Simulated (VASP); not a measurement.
Wanted: the native input for a VASP 6.6.1 run.

| Item | Value |
| --- | --- |
| Task | single point |
| Functional | r2SCAN |
| Potentials or basis | VASP PAW PBE potentials, release 64 (Te, Pb_d) |
| Cutoff | 550 eV |
| k mesh | 6 × 6 × 6 |
| Occupations | gaussian, width 0.01 eV |
| Spin | no spin polarisation |
| Dipole correction | no |
| Further INCAR settings | ALGO = Normal; EDIFF = 1e-06; NBANDS = 17 |

TePb:

```
Te Pb
1.0
     0.00000    3.26786    3.26786
     3.26786    0.00000    3.26786
     3.26786    3.26786    0.00000
Te Pb
1 1
Direct
  0.50000 0.50000 0.50000
  0.00000 0.00000 0.00000
```

The input as run:

POSCAR

```
TePb
1.0
    0.0000000000      3.2678555452      3.2678555452
    3.2678555452      0.0000000000      3.2678555452
    3.2678555452      3.2678555452      0.0000000000
Te Pb
1 1
Direct
    0.5000000000      0.5000000000      0.5000000000
    0.0000000000      0.0000000000      0.0000000000
```

INCAR.step1

```
SYSTEM = TePb
  ALGO = Normal
  EDIFF = 1E-5
  ENCUT = 550
  GGA = PE
  GGA_COMPAT = .False.
  ISMEAR = 0
  LASPH = .True.
  LCHARG = .False.
  LREAL = .False.
  LWAVE = .True.
  NBANDS = 17
  NELM = 120
  PREC = Accurate
  SIGMA = 0.01
```

INCAR.step2

```
SYSTEM = TePb
  ALGO = Normal
  EDIFF = 1E-6
  ENCUT = 550
  GGA_COMPAT = .False.
  ISIF = 2
  ISMEAR = 0
  ISTART = 1
  LASPH = .True.
  LCHARG = .False.
  LMIXTAU = .True.
  LREAL = .False.
  LWAVE = .False.
  METAGGA = R2SCAN
  NBANDS = 17
  NELM = 120
  PREC = Accurate
  SIGMA = 0.01
```

KPOINTS

```
k-points
0
Gamma
  6 6 6
  0 0 0
```

Potentials or basis: VASP PAW PBE potentials, release 64 (Te, Pb_d).

Run with:

```bash
$ cat potpaw_PBE.64/Te/POTCAR potpaw_PBE.64/Pb_d/POTCAR > POTCAR
$ cp INCAR.step1 INCAR
$ mpirun -np 1 vasp_std > vasp.out
$ cp INCAR.step2 INCAR
$ mpirun -np 1 vasp_std > vasp.out
```

It gave:

The pressure is 0.0 GPa. The band gap on the k mesh is 1.09 eV.

Caveat: the PAW data sets were made with another functional, which shifts forces and pressure a little; spin-orbit coupling is left out, which moves the levels of the heavy elements.

Wall time 2.8 min on 1 thread of Intel Xeon 8259CL, on a shared host, peak memory 0.22 GiB.
